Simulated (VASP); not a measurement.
Set up this calculation in VASP 6.6.1, as the native input.

| Property | Result |
| --- | --- |
| Task | relaxation of cell and atoms |
| Functional | PBE |
| Potentials or basis | VASP PAW PBE potentials, release 64 (Cd, Se) |
| Cutoff | 500 eV |
| k mesh | 8 × 8 × 8 |
| Occupations | gaussian, width 0.02 eV |
| Spin | no spin polarisation |
| Dipole correction | no |
| Further INCAR settings | ALGO = Normal; EDIFF = 1e-07; IBRION = 2; EDIFFG = -0.002; NSW = 100; ISIF = 3 |

The structure of CdSe lies in POSCAR:

```
CdSe
1.0
    0.0000000000      3.0250000000      3.0250000000
    3.0250000000      0.0000000000      3.0250000000
    3.0250000000      3.0250000000      0.0000000000
Cd Se
1 1
Direct
    0.0000000000      0.0000000000      0.0000000000
    0.2500000000      0.2500000000      0.2500000000
```

One way to write it, as run:

INCAR

```
PREC = Accurate
ENCUT = 500
EDIFF = 1E-7
ISMEAR = 0
SIGMA = 0.02
LREAL = False
LASPH = True
NELM = 120
ALGO = Normal
ISIF = 3
LWAVE = False
LCHARG = False
GGA = PE
IBRION = 2
NSW = 100
EDIFFG = -0.002
GGA_COMPAT = False
NELMIN = 4
```

KPOINTS

```
regular mesh
0
Gamma
  8 8 8
```

Potentials or basis: VASP PAW PBE potentials, release 64 (Cd, Se).

Command:

```bash
$ cat potpaw_PBE.64/Cd/POTCAR potpaw_PBE.64/Se/POTCAR > POTCAR
$ mpirun -np 1 vasp_std > vasp.out
```

Results of the run:

- Relaxed volume: 29.87 Å³/atom
- Relaxed cell: a = 4.388 Å, b = 4.388 Å, c = 4.388 Å, α = 60.00°, β = 60.00°, γ = 60.00°
- Space group after relaxing (to 0.1 Å): F-43m (No. 216)
- Energy gained by relaxing: 26.3 meV/atom
- Ionic steps: 5
- Pressure after relaxing: 0.0 GPa
- Band gap on the k mesh: 0.48 eV

Caveat: semilocal functionals underestimate gaps, and a narrow one can read as zero.

It used 89 s of CPU time on 1 thread of Intel(R) Xeon(R) Processor (Emerald Rapids), on a shared host.
